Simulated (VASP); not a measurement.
# InAs in VASP: further runs

Runs on InAs. Level: PBE. Tasks: single point.

All numbers are computed with VASP 6.6.1; they aren't measurements. Logs are shortened: lines on timing, memory, paths and dates and some standing lists are left out, and cuts for length are marked.

### 1 The cell of the first run

The cell holds a wire or tube with vacuum around it, 2 atoms: a = 11.200 Å, b = 9.300 Å, c = 2.556 Å, α = 90.00°, β = 90.00°, γ = 90.00°.

### 2 Single point, PBE, collinear spin

The input, INCAR:

```
PREC = Accurate
ENCUT = 520
EDIFF = 1E-6
ISMEAR = 0
SIGMA = 0.05
LREAL = F
LASPH = T
NELM = 150
ALGO = Normal
ISIF = 2
LWAVE = F
LCHARG = F
ISPIN = 2
MAGMOM = 0.5 0.5
LORBIT = 11
GGA = PE
NBANDS = 20
```

The input, KPOINTS:

```
Automatic mesh
0
Gamma
  1 1 25
```

The input, POSCAR:

```
InAs
1.0
   11.2000000000      0.0000000000      0.0000000000
    0.0000000000      9.3000000000      0.0000000000
    0.0000000000      0.0000000000      2.5555352702
In As
1 1
Direct
    0.4031341921      0.5000000000      0.0000000000
    0.5968658079      0.5000000000      0.5000000000
```

Potentials or basis: VASP PAW PBE potentials, release 64 (In_d, As).

Command:

```sh
$ cat potpaw_PBE.64/In_d/POTCAR potpaw_PBE.64/As/POTCAR > POTCAR
$ mpirun -np 1 vasp_std > vasp.out
```

OUTCAR:

```text
PREC = Accurate
   ENCUT = 520
   EDIFF = 1E-6
   ISMEAR = 0
   LREAL = F
   LASPH = T
   NELM = 150
   ISIF = 2
   ISPIN = 2
   LORBIT = 11
   GGA = PE

 ion  position               nearest neighbor table
   1  0.403  0.500  0.000-   2 2.52   2 2.52
   2  0.597  0.500  0.500-   1 2.52   1 2.52

  LATTYP: Found a simple orthorhombic cell.
 ALAT       =     2.5555352702
 B/A-ratio  =     3.6391593215
 C/A-ratio  =     4.3826434840

  Lattice vectors:

 A1 = (   0.0000000000,   0.0000000000,  -2.5555352702)
 A2 = (   0.0000000000,   9.3000000000,   0.0000000000)
 A3 = (  11.2000000000,   0.0000000000,   0.0000000000)

Analysis of symmetry for initial positions (statically):
=====================================================================
 Subroutine PRICEL returns:
 Original cell was already a primitive cell.

 Routine SETGRP: Setting up the symmetry group for a
 simple orthorhombic supercell.

 Subroutine GETGRP returns: Found  4 space group operations
 (whereof  4 operations were pure point group operations)
 out of a pool of  8 trial point group operations.

The static configuration has the point symmetry C_2v.

Analysis of symmetry for dynamics (positions and initial velocities):
=====================================================================
 Subroutine PRICEL returns:
 Original cell was already a primitive cell.

 Routine SETGRP: Setting up the symmetry group for a
 simple orthorhombic supercell.

 Subroutine GETGRP returns: Found  4 space group operations
 (whereof  4 operations were pure point group operations)
 out of a pool of  8 trial point group operations.

The dynamic configuration has the point symmetry C_2v.

Analysis of structural, dynamic, and magnetic symmetry:
=====================================================================
 Subroutine PRICEL returns:
 Original cell was already a primitive cell.

 Routine SETGRP: Setting up the symmetry group for a
 simple orthorhombic supercell.

 Subroutine GETGRP returns: Found  4 space group operations
 (whereof  4 operations were pure point group operations)
 out of a pool of  8 trial point group operations.

The overall configuration has the point symmetry C_2v.

 Subroutine INISYM returns: Found  4 space group operations
 (whereof  4 operations are pure point group operations),
 and found     1 'primitive' translations

----------------------------------------------------------------------------------------

                                     Primitive cell

  volume of cell :     266.1846

  direct lattice vectors                    reciprocal lattice vectors
    11.200000000  0.000000000  0.000000000     0.089285714  0.000000000  0.000000000
     0.000000000  9.300000000  0.000000000     0.000000000  0.107526882  0.000000000
     0.000000000  0.000000000  2.555535270     0.000000000  0.000000000  0.391307454

  length of vectors
    11.200000000  9.300000000  2.555535270     0.089285714  0.107526882  0.391307454

  position of ions in fractional coordinates (direct lattice)
     0.403134192  0.500000000  0.000000000
     0.596865808  0.500000000  0.500000000

  ion indices of the primitive-cell ions
   primitive index   ion index
                 1           1
                 2           2

----------------------------------------------------------------------------------------

 KPOINTS: Automatic mesh

Automatic generation of k-mesh.
 Grid dimensions read from file:
 generate k-points for:    1    1   25

 Generating k-lattice:

  Cartesian coordinates                     Fractional coordinates (reciprocal lattice)
     0.089285714  0.000000000  0.000000000     1.000000000  0.000000000  0.000000000
     0.000000000  0.107526882  0.000000000     0.000000000  1.000000000  0.000000000
     0.000000000  0.000000000  0.015652298     0.000000000  0.000000000  0.040000000

  Length of vectors
     0.089285714  0.107526882  0.015652298

  Shift w.r.t. Gamma in fractional coordinates (k-lattice)
     0.000000000  0.000000000  0.000000000

 Subroutine IBZKPT returns following result:
 ===========================================

 Found     13 irreducible k-points:

 Following reciprocal coordinates:
            Coordinates               Weight
  0.000000  0.000000  0.000000      1.000000
  0.000000  0.000000  0.040000      2.000000
  0.000000  0.000000  0.080000      2.000000
  0.000000  0.000000  0.120000      2.000000
  0.000000  0.000000  0.160000      2.000000
  0.000000  0.000000  0.200000      2.000000
  0.000000  0.000000  0.240000      2.000000
  0.000000  0.000000  0.280000      2.000000
  0.000000  0.000000  0.320000      2.000000
  0.000000  0.000000  0.360000      2.000000
  0.000000  0.000000  0.400000      2.000000
  0.000000  0.000000  0.440000      2.000000
  0.000000  0.000000  0.480000      2.000000
   k-points           NKPTS =     13   k-points in BZ     NKDIM =     13   number of bands    NBANDS=     20
   number of dos      NEDOS =    301   number of ions     NIONS =      2
   total plane-waves  NPLWV = 117600
   dimension x,y,z NGX =    84 NGY =   70 NGZ =   20
   dimension x,y,z NGXF=   168 NGYF=  140 NGZF=   40
   ions per type =               1   1
   NGX,Y,Z   is equivalent  to a cutoff of  12.47, 12.51, 13.01 a.u.
   NGXF,Y,Z  is equivalent  to a cutoff of  24.94, 25.03, 26.02 a.u.
 SYSTEM =  unknown system
   PREC   = accura    normal or accurate (medium, high low for compatibility)
   ISTART =      0    job   : 0-new  1-cont  2-samecut
   ICHARG =      2    charge: 1-file 2-atom 10-const
   ISPIN  =      2    spin polarized calculation?
   LNONCOLLINEAR =      F non collinear calculations
   LSORBIT =      F    spin-orbit coupling
   LASPH  =      T    aspherical Exc in radial PAW
   ENCUT  =  520.0 eV  38.22 Ry    6.18 a.u.  20.82 17.29  4.75*2*pi/ulx,y,z
   NELM   =    150;   NELMIN=  2; NELMDL= -5     # of ELM steps
   EDIFF  = 0.1E-05   stopping-criterion for ELM
   LREAL  =      F    real-space projection
   EDIFFG = 0.1E-04   stopping-criterion for IOM
   NSW    =      0    number of steps for IOM
   IBRION =     -1    ionic relax: 0-MD 1-quasi-New 2-CG
   NFREE  =      0    steps in history (QN), initial steepest desc. (CG)
   ISIF   =      2    stress and relaxation
   ISYM   =      2    0-nonsym 1-usesym 2-fastsym
   POTIM  = 0.5000    time-step for ionic-motion
   TEBEG  =    0.0;   TEEND  =   0.0 temperature during run
   PSTRESS=    0.0 pullay stress
   NELECT =      18.0000    total number of electrons
   NUPDOWN=      -1.0000    fix difference up-down
   EMIN   =  10.00;   EMAX   =-10.00  energy-range for DOS
   EFERMI =   0.00;   METHOD = LEGACY
   ISMEAR =     0;   SIGMA  =   0.05  broadening in eV -4-tet -1-fermi 0-gaus
   EFERMI_NEDOS =   21; number of points for ismear=-14 and -15
   IALGO  =     38    algorithm
   IMIX   =      4    mixing-type and parameters
     AMIX     =   0.40;   BMIX     =  1.00
     AMIX_MAG =   1.60;   BMIX_MAG =  1.00
  volume/ion in A,a.u.               =     133.09       898.15
  Fermi-wavevector in a.u.,A,eV,Ry     =   0.666968  1.260386  6.052494  0.444846
  Thomas-Fermi vector in A             =   1.741431
   LORBIT       =     11    0 simple, 1 ext, 2 COOP (PROOUT), +10 PAW based schemes
   GGA     = PE    functional components
   LHFCALC =     F    Hartree Fock is set to
   AEXX    =    0.0000 exact exchange contribution
   IVDW    =     0    specifies the selected vdW correction
   LEPSILON=     F    determine dielectric tensor
   LRPA    =     F    only Hartree local field effects (RPA)
 spin polarized calculation
 Gauss-broadening in eV      SIGMA  =   0.05
  energy-cutoff  :      520.00
  volume of cell :      266.18
 maximum number of plane-waves:      7180
 NGX is ok and might be reduce to    84

 number of electron      18.0000003 magnetization      -0.0006759

 number of electron      18.0000003 magnetization       0.0000927

 Free energy of the ion-electron system (eV)
  ---------------------------------------------------
  ext. energy  EPLUGINS =         0.00000000
  ---------------------------------------------------
  free energy    TOTEN  =        -5.07691880 eV

  energy without entropy =       -5.07522685  energy(sigma->0) =       -5.07607282

 E-fermi :  -1.9508     XC(G=0):  -2.9258

 val. band max:       -1.9995340559   @ k =   0.0000   0.0000   0.4000
 cond. band min:      -1.9133665702   @ k =   0.0000   0.0000   0.0000
 fundamental gap:      0.0861674857
 Fermi energy:        -1.9508479564

 spin component 1

 k-point     1 :       0.0000    0.0000    0.0000
  band No.  band energies     occupation
      1     -18.7592      1.00000
      2     -17.8195      1.00000
      3     -17.5217      1.00000
      4     -17.0921      1.00000
      5     -17.0514      1.00000
      6     -15.1801      1.00000
[... 12 lines left out ...]
     19       4.5277      0.00000
     20       5.0414      0.00000
[... 254 lines left out ...]
 k-point    13 :       0.0000    0.0000    0.4800
  band No.  band energies     occupation
      1     -18.1973      1.00000
      2     -18.0243      1.00000
      3     -17.4680      1.00000
      4     -17.3720      1.00000
      5     -16.7255      1.00000
      6     -10.4990      1.00000
[... 12 lines left out ...]
     19       7.1779      0.00000
     20       7.3963      0.00000
 Fermi energy:        -1.9508479564

 spin component 2

 k-point     1 :       0.0000    0.0000    0.0000
  band No.  band energies     occupation
      1     -18.7592      1.00000
      2     -17.8194      1.00000
      3     -17.5217      1.00000
      4     -17.0921      1.00000
      5     -17.0514      1.00000
      6     -15.1800      1.00000
[... 12 lines left out ...]
     19       4.5285      0.00000
     20       5.0421      0.00000
[... 254 lines left out ...]
 k-point    13 :       0.0000    0.0000    0.4800
  band No.  band energies     occupation
      1     -18.1973      1.00000
      2     -18.0243      1.00000
      3     -17.4680      1.00000
      4     -17.3720      1.00000
      5     -16.7255      1.00000
      6     -10.4990      1.00000
[... 12 lines left out ...]
     19       7.1792      0.00000
     20       7.3966      0.00000

------------------------ aborting loop because EDIFF is reached ----------------------------------------

  FORCE on cell =-STRESS in cart. coord.  units (eV):
  Direction    XX          YY          ZZ          XY          YZ          ZX
  --------------------------------------------------------------------------------------
  -------------------------------------------------------------------------------------
  Total        6.1528435      0.0166538      8.3148297      0.0000000      0.0000000      0.0000000
  in kB       37.0342539      0.1002401     50.0473504      0.0000000      0.0000000      0.0000000
  external PRESSURE =      29.0606148 kB  Pullay stress =       0.0000000 kB

 VOLUME and BASIS-vectors are now :
 -----------------------------------------------------------------------------
  energy-cutoff  :      520.00
  volume of cell :      266.18
      direct lattice vectors                 reciprocal lattice vectors
    11.200000000  0.000000000  0.000000000     0.089285714  0.000000000  0.000000000
     0.000000000  9.300000000  0.000000000     0.000000000  0.107526882  0.000000000
     0.000000000  0.000000000  2.555535270     0.000000000  0.000000000  0.391307454

 POSITION                                       TOTAL-FORCE (eV/Angst)
 -----------------------------------------------------------------------------------
      4.51510      4.65000      0.00000        -2.858322      0.000000      0.000000
      6.68490      4.65000      1.27777         2.858322      0.000000      0.000000
 -----------------------------------------------------------------------------------
    total drift:                                0.000849     -0.000000     -0.000001

  FREE ENERGIE OF THE ION-ELECTRON SYSTEM (eV)
  ---------------------------------------------------
  free  energy   TOTEN  =        -5.0769187999 eV

  energy  without entropy=       -5.0752268453  energy(sigma->0) =       -5.07607282

 total charge

# of ion       s       p       d       tot
------------------------------------------
    1        0.937   0.808   9.893  11.637
    2        1.307   1.424   0.049   2.780
--------------------------------------------------
tot          2.244   2.232   9.942  14.417

 magnetization (x)

# of ion       s       p       d       tot
------------------------------------------
    1       -0.000   0.000   0.000   0.000
    2        0.000   0.000   0.000   0.000
--------------------------------------------------
tot         -0.000   0.000   0.000   0.000
```

Wall time 1.8 min (1 thread of Intel Xeon Platinum 8488C (Sapphire Rapids), shared host); peak memory 0.46 GiB.

What came out:

```yaml
Free_energy: -5.0769 eV
Largest_force: 2.858 eV/Å
Band_gap_on_the_k_mesh: zero (filled and empty bands overlap)
Net_moment: 0.00 μB per cell
Valence_electrons_inside_the_program's_atomic_spheres: In 11.64; As 2.78
```

Forces on the atoms (eV/Å):
```
In  -2.858  0.000  0.000
As   2.858  0.000  0.000
```

Caveat: spin-orbit coupling is left out, which moves the levels of the heavy elements.

### 3 Single point, PBE, collinear spin

This run uses another cell than the first one.

The input, INCAR:

```
  PREC = Accurate
  ENCUT = 520
  EDIFF = 1E-7
  ISMEAR = 0
  SIGMA = 0.05
  LREAL = False
  LASPH = True
  NELM = 150
  ALGO = Normal
  ISIF = 2
  LWAVE = False
  LCHARG = True
  ISPIN = 2
  MAGMOM = 0.5 0.5
  LORBIT = 11
  GGA = PE
  LELF = True
  LVHAR = True
  NBANDS = 20
```

KPOINTS is that of step 2.

The input, POSCAR:

```
InAs
1.0
   11.2000000000      0.0000000000      0.0000000000
    0.0000000000      9.3000000000      0.0000000000
    0.0000000000      0.0000000000      2.7614353665
In As
1 1
Direct
    0.3894610832      0.5000000000      0.0000000000
    0.6105389168      0.5000000000      0.5000000000
```

Potentials or basis: VASP PAW PBE potentials, release 64 (In_d, As).

Command:

```sh
$ cat potpaw_PBE.64/In_d/POTCAR potpaw_PBE.64/As/POTCAR > POTCAR
$ mpirun -np 1 vasp_std > vasp.out
```

It took 2.7 min on 1 thread of Intel Xeon Platinum 8488C (Sapphire Rapids), shared host; peak memory 0.55 GiB.

Results (log left out):

- Free energy: -5.7681 eV
- Largest force: 0.008 eV/Å
- Band gap on the k mesh: zero (filled and empty bands overlap)
- Net moment: 0.00 μB per cell
- Valence electrons inside the program's atomic spheres: In 11.40; As 2.62

Forces on the atoms (eV/Å):
```
In  -0.008  0.000  0.000
As   0.008  0.000  0.000
```

Levels at points of the mesh, in eV from the Fermi level:
Spin up:
```
           k point  band 5  band 6  band 7  band 8  band 9  band 10  band 11  band 12  band 13  band 14
(0.00, 0.00, 0.00)  -14.53  -11.73   -6.58   -2.24   -2.15     0.41     2.77     3.18     4.08     4.79
```
Spin down:
```tsv
k point	band 5	band 6	band 7	band 8	band 9	band 10	band 11	band 12	band 13	band 14
(0.00, 0.00, 0.00)	-14.53	-11.73	-6.58	-2.24	-2.15	0.41	2.77	3.18	4.08	4.79
```

Caveat: spin-orbit coupling is left out, which moves the levels of the heavy elements.

The gap in the log of VASP goes by the Fermi energy; the results here count the filled bands.